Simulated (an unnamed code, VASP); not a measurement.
# TaN: VASP beside the unnamed code

```
Ta N
1.0
     0.03372    2.21260    2.42981
     2.16093    0.04878    2.41475
     2.22172    2.25833   -0.01201
Ta N
1 1
Cartesian
  2.2406 2.2912 2.4555
  -0.0324 -0.0314 -0.0393
```

Change from the starting cell: all atoms moved at random, sigma 0.1 Å a component, cell strained at random, sigma 0.06.

Alike in both runs: task single point; functional PBEsol; k mesh 14 × 14 × 14; occupations gaussian, width 0.15 eV; no spin polarisation.

```csv
,VASP,unnamed code
version,VASP 6.6.1,unnamed code
potentials or method,"VASP PAW PBE potentials, release 64 (Ta_pv, N)","scalar-relativistic, plane waves, PAW"
plane-wave cutoff (eV),600,420
valence electrons in the cell,16,18
```

```csv
,VASP,unnamed code,unnamed code less VASP
gap on the k mesh at the Fermi level (eV),none,none,-
pressure (GPa),-21.3,-21.8,-0.48
"traceless stress, the component that is largest in VASP (GPa)",-12.65,-12.42,+0.235
rms of the force components (eV/Å),0.428,0.424,-0.0040
```

VASP's potentials were made for PBE, not for PBEsol. Atom by atom the forces differ by 0.004 eV/Å (rms over components). A gap of «none» marks a metal or a gap that the smearing closes. VASP's potentials hold 16 valence electrons a cell and the unnamed code's 18, so a difference there can come from the potentials and not from the codes.

Neither program's run includes spin-orbit coupling.

Run times:

|  | VASP | unnamed code |
| --- | --- | --- |
| wall time | not given | 20 s |
| run on | 1 core | 2 threads |
| processor | virtual AMD Turin | Arm Neoverse V1 |
| launch command | `mpirun -np 1 vasp_std > vasp.out` | `dft run input.yaml --threads 2 --pin off --max-ram 5120MiB --backend cpu --events-out ev --progress --plain --runs-dir out` |

Each time is that of a single run on a host shared with other jobs, which can slow it. A time includes anything else that the run computed. The unnamed code was a development build.
